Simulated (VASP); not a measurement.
Sn2Te3Se:

```xyz
6
Lattice="6.8705 0.0000 0.0000 -3.4353 5.9501 0.0000 0.0000 0.0000 5.2374" Properties=species:S:1:pos:R:3 pbc="T T T"
Sn    0.0000    3.9667    2.6187
Sn    3.4353    1.9834    2.6187
Te    3.4353    0.0000    2.6187
Te   -1.7176    2.9750    2.6187
Te    1.7176    2.9750    2.6187
Se    0.0000    0.0000    2.6187
```

The cell was generated, and may not be a known phase.

| Item | Value |
| --- | --- |
| Program | VASP 6.6.1 |
| Task | relaxation of cell and atoms |
| Functional | PBE |
| Potentials or basis | VASP PAW PBE potentials, release 64 (Sn_d, Te, Se) |
| Cutoff | 600 eV |
| k mesh | 3 × 3 × 4 |
| Occupations | gaussian, width 0.1 eV |
| Spin | no spin polarisation |

At the start: pressure 81.9 GPa; volume 35.68 Å³/atom.

Q: Where does the relaxation end?

A: Over 8 steps the energy falls by 6450.7 meV/atom and the volume is 69.66 Å³/atom (+95.2 %); space group P6/mmm (No. 191, to 0.1 Å) before and after.

The path:
```csv
step,energy change (eV),largest force (eV/Å),pressure (GPa),volume (Å³)
1,0.0000,0.0000,81.94,214.10
2,-1.0218,0.0000,-16.05,1153.61
3,-35.8652,0.0000,-2.31,592.43
4,-36.5137,0.0000,-2.23,560.34
5,-37.9717,0.0000,3.53,366.78
6,-38.3393,0.0000,-1.51,462.68
7,-38.7019,0.0000,0.14,413.33
8,-38.7043,0.0000,-0.08,417.98
```

Final structure:
```
CELL_PARAMETERS angstrom
9.59835 0.00000 0.00000
-4.79918 8.31242 0.00000
0.00000 0.00000 5.23881
ATOMIC_POSITIONS crystal
Sn 0.33333 0.66667 0.50000
Sn 0.66667 0.33333 0.50000
Te 0.50000 0.00000 0.50000
Te 0.00000 0.50000 0.50000
Te 0.50000 0.50000 0.50000
Se 0.00000 0.00000 0.50000
```

Caveat: the volume moved by over 15 % at a fixed basis, so the end points are rough.

Timing: the PBE cell relaxation behind this (6 atoms in its input) took 36 min of wall time on one MPI rank of Intel Xeon 8259CL. The command was `mpirun -np 1 vasp_std > vasp.out`. The host was shared, so the time is rough.
